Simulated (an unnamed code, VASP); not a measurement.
## One calculation of TiN, two programs

The input INCAR:

```
SYSTEM = TiN
PREC     = Accurate       ! precision mode
ENCUT    = 600            ! plane-wave cutoff, eV
EDIFF    = 1E-6           ! SCF threshold, eV
ISMEAR   = -1             ! smearing method
SIGMA    = 0.15           ! smearing width, eV
LREAL    = .False.        ! projectors in reciprocal space
LASPH    = .True.         ! aspherical terms in the spheres
NELM     = 60             ! most SCF steps
ALGO     = Normal         ! electronic algorithm
ISIF     = 3              ! what is computed and relaxed
LWAVE    = .False.        ! write WAVECAR
LCHARG   = .False.        ! write CHGCAR
IBRION   = 2              ! ionic algorithm
NSW      = 80             ! ionic steps
EDIFFG   = -0.001         ! ionic threshold
```

KPOINTS

```
Automatic mesh
0
Gamma
  14 14 14
  0 0 0
```

Contents of POSCAR:

```
TiN
1.0
    0.0000000000      2.0859620324      2.0859620324
    2.0859620324      0.0000000000      2.0859620324
    2.0859620324      2.0859620324      0.0000000000
Ti N
1 1
Direct
    0.0000000000      0.0000000000      0.0000000000
    0.5000000000      0.5000000000      0.5000000000
```

Input for the unnamed code:

```yaml
crystal:
  lattice:
    - [0.0, 2.0859620324, 2.0859620324]
    - [2.0859620324, 0.0, 2.0859620324]
    - [2.0859620324, 2.0859620324, 0.0]
  atoms:
    - { symbol: Ti, position: [0.0, 0.0, 0.0] }
    - { symbol: "N", position: [0.5, 0.5, 0.5] }
basis:
  ecutwfc: 420
kpoints:
  mp_grid: { grid: [14, 14, 14] }
hamiltonian:
  xc: lda
  pseudopotentials: { kind: paw, paw: { folder: soft_1 } }
scf:
  occupations: { method: fermi_dirac, width: 0.15 }
output:
  forces: true
  stress: true
  eigenvalues: true
relax:
  adjacent_minimum: "off"
  f_tol: 0.001
  max_steps: 60
  cell: { stress_tol: 0.01 }
```

Alike in both runs: task relaxation of cell and atoms; functional LDA; k mesh 14 × 14 × 14; occupations fermi-dirac, width 0.15 eV; no spin polarisation.

|  | VASP | unnamed code |
| --- | --- | --- |
| version | VASP 6.6.1 | unnamed code |
| potentials or method | VASP PAW LDA potentials, release 64 (Ti_sv, N), cutoff 600 eV | scalar-relativistic, plane waves, PAW |
| valence electrons in the cell | 17 | 17 |

```csv
,VASP,unnamed code,unnamed code less VASP
"gap on the k mesh at the Fermi level, each at its own relaxed structure (eV)",none,none,-
relaxed volume (Å³/atom),9.11,9.09,-0.027
relaxed cell length with the largest relative difference (Å),2.954,2.951,-0.0029
```

LDA's correlation is that of Perdew and Zunger in VASP and of Perdew and Wang (1992) in the unnamed code. A gap of «none» marks a metal or a gap that the smearing closes.

Time and hardware:

|  | unnamed code | VASP |
| --- | --- | --- |
| wall time | 3.1 s | not given |
| run on | 3 threads | 1 core |
| processor | Intel Xeon at 2.3 GHz | Intel Xeon Platinum 8488C (Sapphire Rapids) |
| launch command | `dft run input.yaml --threads 3 --pin off --max-ram 6144MiB --backend cpu --events-out ev --progress --plain --runs-dir out` | `mpirun -np 1 vasp_std > vasp.out` |

Each time is that of a single run on a host shared with other jobs, which can slow it. The unnamed code's time covers its whole relaxation, of 4 steps. The unnamed code was a development build. These times show the scale of the cost.
